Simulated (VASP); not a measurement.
C, 6 atoms in the cell. The cell holds a wire or tube with vacuum around it, 6 atoms: a = 2.466 Å, b = 8.872 Å, c = 18.834 Å, α = 90.00°, β = 90.00°, γ = 97.99°. 

```yaml
Program: VASP 6.6.1
Task: relaxation of the atoms
Functional: PBE
Potentials_or_basis: VASP PAW PBE potentials, release 64 (C)
Cutoff: 520 eV
k_mesh: 12 × 4 × 1
Occupations: gaussian, width 0.1 eV
Spin: no spin polarisation
Dipole_correction: yes
Atoms_held_fixed_from_0: "[0, 1, 2]"
Further_INCAR_settings: ALGO = Normal; EDIFF = 1e-06; ISYM = 0; IBRION = 2; EDIFFG = -0.03; NSW = 70
```

Potentials or basis: VASP PAW PBE potentials, release 64 (C).

The run is started by

```console
$ cat potpaw_PBE.64/C/POTCAR > POTCAR
$ mpirun -np 2 vasp_std > vasp.out
```

Hardware: 2 MPI ranks on Intel(R) Xeon(R) Platinum 8259CL CPU @ 2.50GHz (Skylake/Cascade Lake) (shared host).

Question: Estimate the wall time of this run.

Answer: Wall time 22 min on 2 MPI ranks on Intel(R) Xeon(R) Platinum 8259CL CPU @ 2.50GHz (Skylake/Cascade Lake), on a shared host, peak memory 0.49 GiB a rank. Counts: scf iterations 107, k points 26, ion steps 8.
